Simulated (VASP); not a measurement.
# Ga2O3 (R-3) in VASP: further runs, part 2 of 2

VASP 6.6.1. Earlier steps stand in the parts before.

### 3 Single point, r2SCAN (atoms displaced along a vibrational mode)

The input, POSCAR:

```
Ga2O3
1.0
    2.4923023535      1.4389314347      4.4806666158
   -2.4923023535      1.4389314347      4.4806666158
    0.0000000000     -2.8778628693      4.4806666158
Ga O
4 6
Direct
    0.3665614021      0.3665614021      0.3665614021
    0.1557567055      0.1557567055      0.1557567055
    0.6334385979      0.6334385979      0.6334385979
    0.8442432945      0.8442432945      0.8442432945
    0.5566855677      0.9494330773      0.2437752510
    0.2437752510      0.5566855677      0.9494330773
    0.9494330773      0.2437752510      0.5566855677
    0.4433144323      0.0505669227      0.7562247490
    0.7562247490      0.4433144323      0.0505669227
    0.0505669227      0.7562247490      0.4433144323
```

The input, INCAR.step1:

```
PREC     = Accurate       # precision mode
ENCUT    = 520            # plane-wave cutoff, eV
ISMEAR   = 0              # smearing method
SIGMA    = 0.05           # smearing width, eV
LREAL    = F              # projectors in reciprocal space
LASPH    = T              # aspherical terms in the spheres
NELM     = 80             # most SCF steps
NBANDS   = 55             # bands
GGA      = PE             # functional
ALGO     = Normal         # electronic algorithm
EDIFF    = 1E-4           # SCF threshold, eV
LWAVE    = T              # write WAVECAR
LCHARG   = F              # write CHGCAR
```

The input, INCAR.step2:

```
PREC     = Accurate       # precision mode
ENCUT    = 520            # plane-wave cutoff, eV
EDIFF    = 1E-7           # SCF threshold, eV
ISMEAR   = 0              # smearing method
SIGMA    = 0.05           # smearing width, eV
LREAL    = F              # projectors in reciprocal space
LASPH    = T              # aspherical terms in the spheres
NELM     = 80             # most SCF steps
ALGO     = Normal         # electronic algorithm
ISIF     = 2              # what is computed and relaxed
LWAVE    = F              # write WAVECAR
LCHARG   = F              # write CHGCAR
METAGGA  = R2SCAN         # meta-GGA
LMIXTAU  = T            
NBANDS   = 55             # bands
ISTART   = 1
```

The input, KPOINTS:

```
regular mesh
0
Gamma
  6 6 6
```

Potentials or basis: VASP PAW PBE potentials, release 64 (Ga_d, O).

Started as:

```console
> cat potpaw_PBE.64/Ga_d/POTCAR potpaw_PBE.64/O/POTCAR > POTCAR
> cp INCAR.step1 INCAR
> mpirun -np 1 vasp_std > vasp.out
> cp INCAR.step2 INCAR
> mpirun -np 1 vasp_std > vasp.out
```

OUTCAR:

```text
PREC = Accurate
   ENCUT = 520
   EDIFF = 1E-7
   ISMEAR = 0
   LREAL = F
   LASPH = T
   NELM = 80
   ISIF = 2
   METAGGA = R2SCAN
   ISTART = 1

 ion  position               nearest neighbor table
   1  0.367  0.367  0.367-   8 1.89   9 1.89  10 1.89   6 2.18   7 2.18   5 2.18   2 2.83
   2  0.156  0.156  0.156-   7 1.97   6 1.97   5 1.97   8 1.97  10 1.97   9 1.97   1 2.83   4 2.89
                             4 2.89   4 2.89
   3  0.633  0.633  0.633-   5 1.89   6 1.89   7 1.89   9 2.18  10 2.18   8 2.18   4 2.83
   4  0.844  0.844  0.844-  10 1.97   9 1.97   8 1.97   5 1.97   7 1.97   6 1.97   3 2.83   2 2.89
                             2 2.89   2 2.89
   5  0.557  0.949  0.244-   3 1.89   2 1.97   4 1.97   1 2.18
   6  0.244  0.557  0.949-   3 1.89   2 1.97   4 1.97   1 2.18
   7  0.949  0.244  0.557-   3 1.89   2 1.97   4 1.97   1 2.18
   8  0.443  0.051  0.756-   1 1.89   4 1.97   2 1.97   3 2.18
   9  0.756  0.443  0.051-   1 1.89   4 1.97   2 1.97   3 2.18
  10  0.051  0.756  0.443-   1 1.89   4 1.97   2 1.97   3 2.18

  LATTYP: Found a trigonal (rhomboedric) cell.
 ALAT       =     5.3252669433
 COS(alpha) =     0.5619247826

  Lattice vectors:

 A1 = (   2.4923023535,   1.4389314347,   4.4806666158)
 A2 = (  -2.4923023535,   1.4389314347,   4.4806666158)
 A3 = (   0.0000000000,  -2.8778628693,   4.4806666158)

Analysis of symmetry for initial positions (statically):
=====================================================================
 Subroutine PRICEL returns:
 Original cell was already a primitive cell.

 Routine SETGRP: Setting up the symmetry group for a
 trigonal (rhombohedral) supercell.

 Subroutine GETGRP returns: Found  6 space group operations
 (whereof  6 operations were pure point group operations)
 out of a pool of 12 trial point group operations.

The static configuration has the point symmetry S_6 .

Analysis of symmetry for dynamics (positions and initial velocities):
=====================================================================
 Subroutine PRICEL returns:
 Original cell was already a primitive cell.

 Routine SETGRP: Setting up the symmetry group for a
 trigonal (rhombohedral) supercell.

 Subroutine GETGRP returns: Found  6 space group operations
 (whereof  6 operations were pure point group operations)
 out of a pool of 12 trial point group operations.

The dynamic configuration has the point symmetry S_6 .

 Subroutine INISYM returns: Found  6 space group operations
 (whereof  6 operations are pure point group operations),
 and found     1 'primitive' translations

----------------------------------------------------------------------------------------

                                     Primitive cell

  volume of cell :      96.4128

  direct lattice vectors                    reciprocal lattice vectors
     2.492302353  1.438931435  4.480666616     0.200617714  0.115826691  0.074393692
    -2.492302353  1.438931435  4.480666616    -0.200617714  0.115826691  0.074393692
     0.000000000 -2.877862869  4.480666616     0.000000000 -0.231653382  0.074393692

  length of vectors
     5.325266943  5.325266943  5.325266943     0.243305797  0.243305797  0.243305797

  position of ions in fractional coordinates (direct lattice)
     0.366561402  0.366561402  0.366561402
[... 76 lines left out ...]
   k-points           NKPTS =     40   k-points in BZ     NKDIM =     40   number of bands    NBANDS=     55
   number of dos      NEDOS =    301   number of ions     NIONS =     10
   total plane-waves  NPLWV =  64000
   dimension x,y,z NGX =    40 NGY =   40 NGZ =   40
   dimension x,y,z NGXF=    80 NGYF=   80 NGZF=   80
   ions per type =               4   6
   NGX,Y,Z   is equivalent  to a cutoff of  12.49, 12.49, 12.49 a.u.
   NGXF,Y,Z  is equivalent  to a cutoff of  24.97, 24.97, 24.97 a.u.
 SYSTEM =  unknown system
   PREC   = accura    normal or accurate (medium, high low for compatibility)
   ISTART =      1    job   : 0-new  1-cont  2-samecut
   ICHARG =      0    charge: 1-file 2-atom 10-const
   ISPIN  =      1    spin polarized calculation?
   LNONCOLLINEAR =      F non collinear calculations
   LSORBIT =      F    spin-orbit coupling
   LASPH  =      T    aspherical Exc in radial PAW
   ENCUT  =  520.0 eV  38.22 Ry    6.18 a.u.   9.90  9.90  9.90*2*pi/ulx,y,z
   NELM   =     80;   NELMIN=  2; NELMDL=  0     # of ELM steps
   EDIFF  = 0.1E-06   stopping-criterion for ELM
   LREAL  =      F    real-space projection
   EDIFFG = 0.1E-05   stopping-criterion for IOM
   NSW    =      0    number of steps for IOM
   IBRION =     -1    ionic relax: 0-MD 1-quasi-New 2-CG
   NFREE  =      0    steps in history (QN), initial steepest desc. (CG)
   ISIF   =      2    stress and relaxation
   ISYM   =      2    0-nonsym 1-usesym 2-fastsym
   POTIM  = 0.5000    time-step for ionic-motion
   TEBEG  =    0.0;   TEEND  =   0.0 temperature during run
   PSTRESS=    0.0 pullay stress
   NELECT =      88.0000    total number of electrons
   NUPDOWN=      -1.0000    fix difference up-down
   EMIN   =  10.00;   EMAX   =-10.00  energy-range for DOS
   EFERMI =   0.00;   METHOD = LEGACY
   ISMEAR =     0;   SIGMA  =   0.05  broadening in eV -4-tet -1-fermi 0-gaus
   EFERMI_NEDOS =   21; number of points for ismear=-14 and -15
   IALGO  =     38    algorithm
   IMIX   =      4    mixing-type and parameters
     AMIX     =   0.40;   BMIX     =  1.00
     AMIX_MAG =   1.60;   BMIX_MAG =  1.00
  volume/ion in A,a.u.               =       9.64        65.06
  Fermi-wavevector in a.u.,A,eV,Ry     =   1.588026  3.000933 34.311514  2.521825
  Thomas-Fermi vector in A             =   2.687093
   LORBIT       =      0    0 simple, 1 ext, 2 COOP (PROOUT), +10 PAW based schemes
   METAGGA = R2SCAN    functional components
   LHFCALC =     F    Hartree Fock is set to
   AEXX    =    0.0000 exact exchange contribution
   IVDW    =     0    specifies the selected vdW correction
   LEPSILON=     F    determine dielectric tensor
   LRPA    =     F    only Hartree local field effects (RPA)
 non-spin polarized calculation
 Gauss-broadening in eV      SIGMA  =   0.05
  energy-cutoff  :      520.00
  volume of cell :       96.41
 maximum number of plane-waves:      2610
   NGX = 19   NGY = 19   NGZ = 19

 number of electron      87.9999989 magnetization

 Free energy of the ion-electron system (eV)
  ---------------------------------------------------
  ext. energy  EPLUGINS =         0.00000000
  ---------------------------------------------------
  free energy    TOTEN  =      -102.01683569 eV

  energy without entropy =     -102.01683569  energy(sigma->0) =     -102.01683569

 E-fermi :   4.3909     XC(G=0): -13.1546

 val. band max:        4.1176465620   @ k =  -0.1667   0.1667   0.0000
 cond. band min:       7.6145370410   @ k =   0.0000   0.0000   0.0000
 fundamental gap:      3.4968904791
 Fermi energy:         4.3908952353

 k-point     1 :       0.0000    0.0000    0.0000
  band No.  band energies     occupation
      1     -15.8255      2.00000
      2     -13.8585      2.00000
      3     -13.8423      2.00000
      4     -13.8423      2.00000
      5     -13.8224      2.00000
      6     -13.8224      2.00000
[... 1381 lines left out ...]
     54      17.3496      0.00000
     55      17.6745      0.00000

 [... further k-points ...]

------------------------ aborting loop because EDIFF is reached ----------------------------------------

  FORCE on cell =-STRESS in cart. coord.  units (eV):
  Direction    XX          YY          ZZ          XY          YZ          ZX
  --------------------------------------------------------------------------------------
  -------------------------------------------------------------------------------------
  Total        2.2771646      2.2771646      2.1499577      0.0000095      0.0000000     -0.0000000
  in kB       37.8416710     37.8416710     35.7277607      0.0001575      0.0000000     -0.0000000
  external PRESSURE =      37.1370342 kB  Pullay stress =       0.0000000 kB

 VOLUME and BASIS-vectors are now :
 -----------------------------------------------------------------------------
  energy-cutoff  :      520.00
  volume of cell :       96.41
      direct lattice vectors                 reciprocal lattice vectors
     2.492302353  1.438931435  4.480666616     0.200617714  0.115826691  0.074393692
    -2.492302353  1.438931435  4.480666616    -0.200617714  0.115826691  0.074393692
     0.000000000 -2.877862869  4.480666616     0.000000000 -0.231653382  0.074393692

 POSITION                                       TOTAL-FORCE (eV/Angst)
 -----------------------------------------------------------------------------------
      0.00000      0.00000      4.92732        -0.000000     -0.000000     -0.880533
      0.00000      0.00000      2.09368        -0.000000     -0.000000     -1.176012
      0.00000      0.00000      8.51468        -0.000000      0.000000      0.880533
      0.00000      0.00000     11.34832        -0.000000      0.000000      1.176012
     -0.97885      1.46565      7.84069         0.184089     -0.014661      0.043461
     -0.77987     -1.58053      7.84069        -0.079348      0.166756      0.043461
      1.75871      0.11488      7.84069        -0.104741     -0.152095      0.043461
      0.97885     -1.46565      5.60131        -0.184089      0.014661     -0.043461
      0.77987      1.58053      5.60131         0.079348     -0.166756     -0.043461
     -1.75871     -0.11488      5.60131         0.104741      0.152095     -0.043461
 -----------------------------------------------------------------------------------
    total drift:                                0.000000      0.000000     -0.000000

  FREE ENERGIE OF THE ION-ELECTRON SYSTEM (eV)
  ---------------------------------------------------
  free  energy   TOTEN  =      -102.0168356910 eV

  energy  without entropy=     -102.0168356910  energy(sigma->0) =     -102.01683569
```

It took 19 min on 1 thread of Intel Xeon 6975P-C (Granite Rapids), shared host; peak memory 0.35 GiB.

Results:

| Item | Value |
| --- | --- |
| Free energy | -102.0168 eV |
| Pressure | 3.7 GPa |
| Largest force | 1.176 eV/Å |
| Band gap on the k mesh | 3.50 eV (least direct gap 3.75 eV) |

Forces on the atoms (eV/Å):
```
Ga   0.000  0.000 -0.881
Ga   0.000  0.000 -1.176
Ga   0.000  0.000  0.881
Ga   0.000  0.000  1.176
O    0.184 -0.015  0.043
O   -0.079  0.167  0.043
O   -0.105 -0.152  0.043
O   -0.184  0.015 -0.043
O    0.079 -0.167 -0.043
O    0.105  0.152 -0.043
```

Stress tensor (GPa, compression positive):
```
3.78 0.00 0.00
0.00 3.78 0.00
0.00 0.00 3.57
```

Levels at points of the mesh, in eV from the valence-band top:
| k point | band 40 | band 41 | band 42 | band 43 | band 44 | band 45 | band 46 | band 47 | band 48 | band 49 |
| --- | --- | --- | --- | --- | --- | --- | --- | --- | --- | --- |
| (0.00, 0.00, 0.00) | -0.29 | -0.29 | -0.28 | -0.25 | -0.25 | 3.50 | 7.28 | 7.80 | 9.65 | 11.23 |
| (0.50, 0.00, 0.00) | -1.11 | -1.04 | -0.89 | -0.16 | -0.15 | 6.90 | 6.99 | 7.63 | 7.90 | 9.94 |
| (0.50, 0.50, 0.00) | -1.07 | -0.88 | -0.65 | -0.25 | -0.16 | 7.26 | 7.40 | 8.48 | 8.64 | 9.17 |
| (0.50, 0.50, 0.50) | -1.41 | -0.31 | -0.31 | -0.27 | -0.27 | 6.45 | 6.66 | 8.11 | 9.18 | 9.72 |

Caveat: the cell differs from its parent crystal (atoms displaced along a vibrational mode); the cell stands under pressure; the PAW data sets were made with another functional, which shifts forces and pressure a little. A k mesh can miss the band edges.
